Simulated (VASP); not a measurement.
# Al4Si3 (P6/mmm) in VASP: single point with PBE

Aim: the single point of Al4Si3 with PBE.

Everything below comes from runs of VASP 6.6.1. Logs are shortened: lines on timing, memory, paths and dates and some standing lists are left out, and cuts for length are marked.

### 1 The cell of the first run

It takes space group P6/mmm (No. 191, hexagonal). The conventional cell has a = 3.783 Å, b = 3.783 Å, c = 10.152 Å, α = 90.00°, β = 90.00°, γ = 120.00°. Al (site symmetry 6/mmm) has 6 Si at 1.89 Å within 2.5 Å. Within 2.5 Å of Al (site symmetry mmm) lie 4 Al at 1.89 Å. Si (site symmetry mmm) has 2 Al at 1.89 Å and 4 Si at 1.89 Å within 2.5 Å.

The cell was generated, and may not be a known phase.

### 2 Single point, PBE

Contents of INCAR:

```
ALGO     = Normal         # electronic algorithm
EDIFF    = 1E-6           # SCF threshold, eV
ENCUT    = 500            # plane-wave cutoff, eV
GGA      = PE             # functional
GGA_COMPAT= False        
ISIF     = 2              # what is computed and relaxed
ISMEAR   = 0              # smearing method
LASPH    = True           # aspherical terms in the spheres
LCHARG   = False          # write CHGCAR
LREAL    = False          # projectors in reciprocal space
LWAVE    = False          # write WAVECAR
NBANDS   = 21             # bands
NELM     = 120            # most SCF steps
PREC     = Accurate       # precision mode
SIGMA    = 0.1            # smearing width, eV
```

Contents of KPOINTS:

```
k-points
0
Gamma
  6 6 2
```

Contents of POSCAR:

```
Al4Si3
1.0
    3.7834662400      0.0000000000      0.0000000000
   -1.8917331200      3.2765778800      0.0000000000
    0.0000000000      0.0000000000     10.1520060300
Al Si
4 3
Direct
    0.0000000000      0.0000000000      0.0000000000
    0.5000000000      0.0000000000      0.5000000000
    0.0000000000      0.5000000000      0.5000000000
    0.5000000000      0.5000000000      0.5000000000
    0.5000000000      0.0000000000      0.0000000000
    0.0000000000      0.5000000000      0.0000000000
    0.5000000000      0.5000000000      0.0000000000
```

Potentials or basis: VASP PAW PBE potentials, release 64 (Al, Si).

Command:

```sh
> cat potpaw_PBE.64/Al/POTCAR potpaw_PBE.64/Si/POTCAR > POTCAR
> mpirun -np 1 vasp_std > vasp.out
```

OUTCAR:

```text
EDIFF = 1E-6
   ENCUT = 500
   GGA = PE
   ISIF = 2
   ISMEAR = 0
   LASPH = True
   LREAL = False
   NELM = 120
   PREC = Accurate

 ion  position               nearest neighbor table
   1  0.000  0.000  0.000-   5 1.89   5 1.89   7 1.89   6 1.89   6 1.89   7 1.89
   2  0.500  0.000  0.500-   3 1.89   4 1.89   4 1.89   3 1.89   4 3.28   3 3.28   3 3.28   4 3.28

   3  0.000  0.500  0.500-   4 1.89   4 1.89   2 1.89   2 1.89   2 3.28   2 3.28   4 3.28   4 3.28

   4  0.500  0.500  0.500-   3 1.89   3 1.89   2 1.89   2 1.89   2 3.28   2 3.28   3 3.28   3 3.28

   5  0.500  0.000  0.000-   1 1.89   1 1.89   7 1.89   7 1.89   6 1.89   6 1.89
   6  0.000  0.500  0.000-   7 1.89   7 1.89   1 1.89   1 1.89   5 1.89   5 1.89
   7  0.500  0.500  0.000-   6 1.89   6 1.89   1 1.89   5 1.89   5 1.89   1 1.89

  LATTYP: Found a hexagonal cell.
 ALAT       =     3.7834662400
 C/A-ratio  =     2.6832553500

  Lattice vectors:

 A1 = (   3.7834662400,   0.0000000000,   0.0000000000)
 A2 = (  -1.8917331200,   3.2765778800,   0.0000000000)
 A3 = (   0.0000000000,   0.0000000000,  10.1520060300)

Analysis of symmetry for initial positions (statically):
=====================================================================
 Subroutine PRICEL returns:
 Original cell was already a primitive cell.

 Routine SETGRP: Setting up the symmetry group for a
 hexagonal supercell.

 Subroutine GETGRP returns: Found 24 space group operations
 (whereof 24 operations were pure point group operations)
 out of a pool of 24 trial point group operations.

The static configuration has the point symmetry D_6h.

Analysis of symmetry for dynamics (positions and initial velocities):
=====================================================================
 Subroutine PRICEL returns:
 Original cell was already a primitive cell.

 Routine SETGRP: Setting up the symmetry group for a
 hexagonal supercell.

 Subroutine GETGRP returns: Found 24 space group operations
 (whereof 24 operations were pure point group operations)
 out of a pool of 24 trial point group operations.

The dynamic configuration has the point symmetry D_6h.

 Subroutine INISYM returns: Found 24 space group operations
 (whereof 24 operations are pure point group operations),
 and found     1 'primitive' translations

----------------------------------------------------------------------------------------

                                     Primitive cell

  volume of cell :     125.8526

  direct lattice vectors                    reciprocal lattice vectors
     3.783466240  0.000000000  0.000000000     0.264307896  0.152598235  0.000000000
    -1.891733120  3.276577880  0.000000000     0.000000000  0.305196469  0.000000000
     0.000000000  0.000000000 10.152006030     0.000000000  0.000000000  0.098502700

  length of vectors
     3.783466240  3.783466242 10.152006030     0.305196469  0.305196469  0.098502700

  position of ions in fractional coordinates (direct lattice)
     0.000000000  0.000000000  0.000000000
     0.500000000  0.000000000  0.500000000
     1.000000000  0.500000000  0.500000000
     0.500000000  0.500000000  0.500000000
     0.500000000  0.000000000  0.000000000
     1.000000000  0.500000000  0.000000000
     0.500000000  0.500000000  0.000000000

  ion indices of the primitive-cell ions
   primitive index   ion index
                 1           1
                 2           2
                 3           3
                 4           4
                 5           5
                 6           6
                 7           7

----------------------------------------------------------------------------------------

 KPOINTS: k-points

Automatic generation of k-mesh.
 Grid dimensions read from file:
 generate k-points for:    6    6    2

 Generating k-lattice:

  Cartesian coordinates                     Fractional coordinates (reciprocal lattice)
     0.044051316  0.025433039  0.000000000     0.166666667 -0.000000000  0.000000000
     0.000000000  0.050866078  0.000000000     0.000000000  0.166666667  0.000000000
     0.000000000  0.000000000  0.049251350     0.000000000  0.000000000  0.500000000

  Length of vectors
     0.050866078  0.050866078  0.049251350

  Shift w.r.t. Gamma in fractional coordinates (k-lattice)
     0.000000000  0.000000000  0.000000000

 Subroutine IBZKPT returns following result:
 ===========================================

 Found     14 irreducible k-points:

 Following reciprocal coordinates:
            Coordinates               Weight
  0.000000  0.000000  0.000000      1.000000
  0.166667 -0.000000  0.000000      6.000000
  0.333333  0.000000  0.000000      6.000000
  0.500000  0.000000  0.000000      3.000000
  0.166667  0.166667  0.000000      6.000000
  0.333333  0.166667  0.000000     12.000000
  0.333333  0.333333  0.000000      2.000000
  0.000000  0.000000  0.500000      1.000000
  0.166667 -0.000000  0.500000      6.000000
  0.333333  0.000000  0.500000      6.000000
  0.500000  0.000000  0.500000      3.000000
  0.166667  0.166667  0.500000      6.000000
  0.333333  0.166667  0.500000     12.000000
  0.333333  0.333333  0.500000      2.000000
   k-points           NKPTS =     14   k-points in BZ     NKDIM =     14   number of bands    NBANDS=     21
   number of dos      NEDOS =    301   number of ions     NIONS =      7
   total plane-waves  NPLWV =  62720
   dimension x,y,z NGX =    28 NGY =   28 NGZ =   80
   dimension x,y,z NGXF=    56 NGYF=   56 NGZF=  160
   ions per type =               4   3
   NGX,Y,Z   is equivalent  to a cutoff of  12.30, 12.30, 13.10 a.u.
   NGXF,Y,Z  is equivalent  to a cutoff of  24.61, 24.61, 26.20 a.u.
 SYSTEM =  unknown system
   PREC   = accura    normal or accurate (medium, high low for compatibility)
   ISTART =      0    job   : 0-new  1-cont  2-samecut
   ICHARG =      2    charge: 1-file 2-atom 10-const
   ISPIN  =      1    spin polarized calculation?
   LNONCOLLINEAR =      F non collinear calculations
   LSORBIT =      F    spin-orbit coupling
   LASPH  =      T    aspherical Exc in radial PAW
   ENCUT  =  500.0 eV  36.75 Ry    6.06 a.u.   6.90  6.90 18.51*2*pi/ulx,y,z
   NELM   =    120;   NELMIN=  2; NELMDL= -5     # of ELM steps
   EDIFF  = 0.1E-05   stopping-criterion for ELM
   LREAL  =      F    real-space projection
   EDIFFG = 0.1E-04   stopping-criterion for IOM
   NSW    =      0    number of steps for IOM
   IBRION =     -1    ionic relax: 0-MD 1-quasi-New 2-CG
   NFREE  =      0    steps in history (QN), initial steepest desc. (CG)
   ISIF   =      2    stress and relaxation
   ISYM   =      2    0-nonsym 1-usesym 2-fastsym
   POTIM  = 0.5000    time-step for ionic-motion
   TEBEG  =    0.0;   TEEND  =   0.0 temperature during run
   PSTRESS=    0.0 pullay stress
   NELECT =      24.0000    total number of electrons
   NUPDOWN=      -1.0000    fix difference up-down
   EMIN   =  10.00;   EMAX   =-10.00  energy-range for DOS
   EFERMI =   0.00;   METHOD = LEGACY
   ISMEAR =     0;   SIGMA  =   0.10  broadening in eV -4-tet -1-fermi 0-gaus
   EFERMI_NEDOS =   21; number of points for ismear=-14 and -15
   IALGO  =     38    algorithm
   IMIX   =      4    mixing-type and parameters
     AMIX     =   0.40;   BMIX     =  1.00
     AMIX_MAG =   1.60;   BMIX_MAG =  1.00
  volume/ion in A,a.u.               =      17.98       121.33
  Fermi-wavevector in a.u.,A,eV,Ry     =   0.942304  1.780697 12.081122  0.887937
  Thomas-Fermi vector in A             =   2.069901
   LORBIT       =      0    0 simple, 1 ext, 2 COOP (PROOUT), +10 PAW based schemes
   GGA     = PE    functional components
   LHFCALC =     F    Hartree Fock is set to
   AEXX    =    0.0000 exact exchange contribution
   IVDW    =     0    specifies the selected vdW correction
   LEPSILON=     F    determine dielectric tensor
   LRPA    =     F    only Hartree local field effects (RPA)
 non-spin polarized calculation
 Gauss-broadening in eV      SIGMA  =   0.10
  energy-cutoff  :      500.00
  volume of cell :      125.85
 maximum number of plane-waves:      3215
 NGX is ok and might be reduce to    28

 number of electron      24.0000001 magnetization

 Free energy of the ion-electron system (eV)
  ---------------------------------------------------
  ext. energy  EPLUGINS =         0.00000000
  ---------------------------------------------------
  free energy    TOTEN  =        12.87859850 eV

  energy without entropy =       12.92400822  energy(sigma->0) =       12.90130336

 E-fermi :   6.2763     XC(G=0):  -8.5137

 val. band max:        5.6121248316   @ k =   0.5000   0.0000   0.0000
 cond. band min:       6.2765954998   @ k =   0.1667  -0.0000   0.5000
 fundamental gap:      0.6644706682
 Fermi energy:         6.2763080692

 k-point     1 :       0.0000    0.0000    0.0000
  band No.  band energies     occupation
      1     -11.1218      2.00000
      2      -5.4277      2.00000
      3      -1.8810      2.00000
      4      -1.2662      2.00000
      5      -0.0863      2.00000
      6      -0.0863      2.00000
[... 13 lines left out ...]
     20      10.2439      0.00000
     21      10.3038      0.00000

 k-point     2 :       0.1667   -0.0000    0.0000
  band No.  band energies     occupation
      1     -10.7616      2.00000
      2      -5.0603      2.00000
      3      -3.1402      2.00000
      4      -1.1481      2.00000
      5      -0.9309      2.00000
      6      -0.6921      2.00000
[... 13 lines left out ...]
     20      10.6664      0.00000
     21      10.7050      0.00000
[... 247 lines left out ...]
      5      -0.7918      2.00000
      6       0.5511      2.00000
[... 13 lines left out ...]
     20      11.3860      0.00000
     21      11.6487      0.00000

 k-point    14 :       0.3333    0.3333    0.5000
  band No.  band energies     occupation
      1      -7.3878      2.00000
      2      -7.3878      2.00000
      3      -5.6629      2.00000
      4      -1.6585      2.00000
      5      -1.6585      2.00000
      6       0.3448      2.00000
[... 13 lines left out ...]
     20      12.5732      0.00000
     21      12.5896      0.00000

------------------------ aborting loop because EDIFF is reached ----------------------------------------

  FORCE on cell =-STRESS in cart. coord.  units (eV):
  Direction    XX          YY          ZZ          XY          YZ          ZX
  --------------------------------------------------------------------------------------
  -------------------------------------------------------------------------------------
  Total      164.1742776    164.1742778     -0.4894988      0.0000000      0.0000000      0.0000000
  in kB     2090.0345782   2090.0345805     -6.2316058      0.0000000      0.0000000      0.0000000
  external PRESSURE =    1391.2791843 kB  Pullay stress =       0.0000000 kB

 VOLUME and BASIS-vectors are now :
 -----------------------------------------------------------------------------
  energy-cutoff  :      500.00
  volume of cell :      125.85
      direct lattice vectors                 reciprocal lattice vectors
     3.783466240  0.000000000  0.000000000     0.264307896  0.152598235  0.000000000
    -1.891733120  3.276577880  0.000000000     0.000000000  0.305196469  0.000000000
     0.000000000  0.000000000 10.152006030     0.000000000  0.000000000  0.098502700

 POSITION                                       TOTAL-FORCE (eV/Angst)
 -----------------------------------------------------------------------------------
      0.00000      0.00000      0.00000         0.000000      0.000000      0.000000
      1.89173      0.00000      5.07600         0.000000      0.000000      0.000000
     -0.94587      1.63829      5.07600         0.000000      0.000000      0.000000
      0.94587      1.63829      5.07600         0.000000      0.000000      0.000000
      1.89173      0.00000      0.00000         0.000000      0.000000      0.000000
     -0.94587      1.63829      0.00000        -0.000000      0.000000      0.000000
      0.94587      1.63829      0.00000        -0.000000      0.000000      0.000000
 -----------------------------------------------------------------------------------
    total drift:                                0.000000     -0.000000     -0.000000

  FREE ENERGIE OF THE ION-ELECTRON SYSTEM (eV)
  ---------------------------------------------------
  free  energy   TOTEN  =        12.8785985044 eV

  energy  without entropy=       12.9240082170  energy(sigma->0) =       12.90130336
```

It took 36 s on 1 thread of Intel Xeon 8481C, shared host; peak memory 0.24 GiB.

What came out:

```yaml
Free_energy: 12.8786 eV
Pressure: 139.1 GPa
Band_gap_on_the_k_mesh: zero (bands 12 and 13 overlap by 1.66 eV)
```

Stress tensor (GPa, compression positive):
```
209.00   0.00   0.00
  0.00 209.00   0.00
  0.00   0.00  -0.62
```

Levels at points of the mesh, in eV from the Fermi level:
| k point | band 8 | band 9 | band 10 | band 11 | band 12 | band 13 | band 14 | band 15 | band 16 | band 17 |
| --- | --- | --- | --- | --- | --- | --- | --- | --- | --- | --- |
| (0.00, 0.00, 0.00) | -3.57 | -3.57 | -2.97 | -1.43 | 0.39 | 0.81 | 0.81 | 1.74 | 3.15 | 3.15 |
| (0.50, 0.00, 0.00) | -4.10 | -3.00 | -1.79 | -1.20 | -0.66 | 0.30 | 1.03 | 1.53 | 1.99 | 3.52 |
| (0.00, 0.00, 0.50) | -3.57 | -3.57 | -2.97 | -1.41 | 0.81 | 0.81 | 1.13 | 1.72 | 2.14 | 3.15 |
| (0.50, 0.00, 0.50) | -4.08 | -2.99 | -1.84 | -1.20 | -0.72 | 0.30 | 1.04 | 1.53 | 1.99 | 4.14 |

Caveat: the stress differs along the axes, from -1 to 209 GPa.

The gap in the log of VASP goes by the Fermi energy; the results here count the filled bands.